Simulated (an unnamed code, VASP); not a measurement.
**One calculation of Li, two programs**

```xyz
12
Lattice="3.4319 0.0000 0.0000 1.7160 2.4267 0.0000 0.0000 0.0000 42.6942" Properties=species:S:1:pos:R:3 pbc="T T T"
Li    1.7160    0.0000    8.0000
Li    0.0000    0.0000   10.4267
Li    1.7160    0.0000   12.8535
Li    0.0000    0.0000   15.2802
Li    1.7160    0.0000   17.7070
Li    0.0000    0.0000   20.1337
Li    1.7160    0.0000   22.5605
Li    0.0000    0.0000   24.9872
Li    1.7160    0.0000   27.4140
Li    0.0000    0.0000   29.8407
Li    1.7160    0.0000   32.2675
Li    0.0000    0.0000   34.6942
```

Alike in both runs: task single point; functional PBEsol; k mesh 13 × 13 × 1; no spin polarisation.

```csv
,VASP,unnamed code
version,VASP 6.6.1,unnamed code
potentials or method,"VASP PAW PBE potentials, release 64 (Li_sv)","plane-wave PAW, scalar-relativistic"
plane-wave cutoff (eV),520,420
occupations,"methfessel-paxton of order 1, width 0.1 eV","cold, width 0.1 eV"
valence electrons in the cell,36,36
```

|  | VASP | unnamed code | unnamed code less VASP |
| --- | --- | --- | --- |
| rms of the force components (eV/Å) | 0.025 | 0.026 | +0.0004 |
| work function, face that differs most (eV) | 3.26 | 3.26 | +0.004 |

VASP's potentials were made for PBE, not for PBEsol, and the unnamed code warns of the same on its side. Atom by atom the forces differ by 0.001 eV/Å (rms over components). The unnamed code's warnings: vacuum density over bound.

Noted on VASP's run: the cutoff is under 1.25 times that of the potentials, so the pressure is a little rough.

Time and hardware:

|  | VASP | unnamed code |
| --- | --- | --- |
| wall time | not given | 13 s |
| run on | 1 core | 4 threads |
| processor | Intel Xeon Platinum 8259CL (Skylake/Cascade Lake) | Intel Xeon Platinum 8375C (Ice Lake) |
| launch command | `mpirun -np 1 vasp_std > vasp.out` | `dft run input.yaml --threads 4 --pin off --max-ram 10240MiB --backend cpu --events-out ev --progress --plain --runs-dir out` |

Each time is that of a single run on a shared host, so it is rough. A time includes anything else that the run computed. The unnamed code was a development build. These times show the scale of the cost.
